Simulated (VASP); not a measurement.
TaTe:

```
Ta Te
1.0
     3.61695    0.00000    0.00000
     0.00000    3.61695    0.00000
     0.00000    0.00000    3.61695
Ta Te
1 1
Direct
  0.99440 0.00322 0.99910
  0.50813 0.50775 0.49983
```

Program: VASP 6.6.1. Alike in all runs: task single point; potentials or basis VASP PAW PBE potentials, release 64 (Ta_pv, Te); no spin polarisation; cell as given.

Q: Order these runs on this cell by their pressure, lowest first.
A. level PBE; k mesh 7 × 7 × 7; cutoff (eV) 500; smearing fermi-dirac 0.05 eV
B. level r2SCAN; k mesh 5 × 5 × 5; cutoff (eV) 550; smearing methfessel-paxton 0.05 eV
C. level PBEsol+U; U Ta d U = 8.0 eV; k mesh 5 × 5 × 5; cutoff (eV) 500; smearing methfessel-paxton 0.025 eV

A: B (-18.1 GPa), A (-16.4 GPa), C (-12.5 GPa).

Caveats: the PAW data sets were made with another functional, which shifts forces and pressure a little (some runs); U without spin polarisation on a metal has little footing (some runs); the U is typed as a test and isn't derived for this compound (some runs).

Wall time of the runs with 2 atoms in the input: PBEsol+U single point, 29 s; PBE single point, 42 s; r2SCAN single point, 79 s. They ran on one MPI rank of Intel Xeon 6975P-C (Granite Rapids). The times give a sense of scale, and aren't a controlled comparison. The hosts were shared with other jobs.
